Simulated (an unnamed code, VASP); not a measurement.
LuH3O3: VASP beside the unnamed code

File POSCAR:

```
LuH3O3
1.0
    6.2256260000      0.0000000000      0.0000000000
   -3.1128130000      5.3915500000      0.0000000000
    0.0000000000      0.0000000000      3.4634080000
Lu H O
2 6 6
Direct
    0.6666666667      0.3333333333      0.7500000000
    0.3333333333      0.6666666667      0.2500000000
    0.8611750000      0.7229140000      0.2500000000
    0.2770860000      0.1382610000      0.2500000000
    0.1382610000      0.8611750000      0.7500000000
    0.8617390000      0.1388250000      0.2500000000
    0.7229140000      0.8617390000      0.7500000000
    0.1388250000      0.2770860000      0.7500000000
    0.9150920000      0.6010450000      0.2500000000
    0.3989550000      0.3140470000      0.2500000000
    0.3140470000      0.9150920000      0.7500000000
    0.6859530000      0.0849080000      0.2500000000
    0.6010450000      0.6859530000      0.7500000000
    0.0849080000      0.3989550000      0.7500000000
```

INCAR.step1

```
PREC = Accurate
ENCUT = 520
ISMEAR = 0
SIGMA = 0.01
LREAL = F
LASPH = T
NELM = 60
NBANDS = 59
GGA = PE
ALGO = Normal
EDIFF = 1E-4
LWAVE = T
LCHARG = F
```

Contents of INCAR.step2:

```
PREC = Accurate
ENCUT = 520
EDIFF = 1E-6
ISMEAR = 0
SIGMA = 0.01
LREAL = F
LASPH = T
NELM = 60
ALGO = Normal
ISIF = 2
LWAVE = F
LCHARG = T
METAGGA = R2SCAN
LMIXTAU = T
LELF = T
LVHAR = T
NBANDS = 59
ISTART = 1
```

KPOINTS

```
regular mesh
0
Gamma
  3 3 5
```

Input for the unnamed code:

```yaml
crystal:
  lattice:
    - [6.225626, 0.0, 0.0]
    - [-3.112813, 5.39155, 0.0]
    - [0.0, 0.0, 3.463408]
  atoms:
    - { symbol: Lu, position: [0.6666666666666666, 0.3333333333333333, 0.75] }
    - { symbol: Lu, position: [0.3333333333333333, 0.6666666666666666, 0.25] }
    - { symbol: H, position: [0.861175, 0.722914, 0.25] }
    - { symbol: H, position: [0.277086, 0.138261, 0.25] }
    - { symbol: H, position: [0.13826100000000002, 0.861175, 0.75] }
    - { symbol: H, position: [0.861739, 0.138825, 0.25] }
    - { symbol: H, position: [0.722914, 0.8617390000000001, 0.75] }
    - { symbol: H, position: [0.138825, 0.277086, 0.75] }
    - { symbol: O, position: [0.915092, 0.601045, 0.25] }
    - { symbol: O, position: [0.398955, 0.314047, 0.25] }
    - { symbol: O, position: [0.31404699999999997, 0.915092, 0.75] }
    - { symbol: O, position: [0.685953, 0.084908, 0.25] }
    - { symbol: O, position: [0.601045, 0.685953, 0.75] }
    - { symbol: O, position: [0.08490799999999998, 0.398955, 0.75] }
kpoints:
  mp_grid:
    grid: [3, 3, 5]
hamiltonian:
  xc: r2scan
scf:
  occupations:
    method: fixed
output:
  write_density: true
  volumetric_format: npy
  elf: true
  eigenvalues: true
```

Alike in both runs: task single point; functional r2SCAN; k mesh 3 × 3 × 5; no spin polarisation.

```csv
,VASP,unnamed code
version,VASP 6.6.1,unnamed code
potentials or method,"VASP PAW PBE potentials, release 64 (Lu, H, O), cutoff 520 eV","plane waves, PAW"
occupations,"gaussian, width 0.01 eV",fixed
valence electrons in the cell,92,92
```

VASP gave:

| Quantity | Value |
| --- | --- |
| gap on the k mesh at the Fermi level (eV) | 4.14 |

Problem. What did the unnamed code give for the same quantities?

Solution. gap on the k mesh at the Fermi level (eV): 4.20.

VASP's potentials were made for PBE, not for r2SCAN.

Spin-orbit coupling is off throughout.
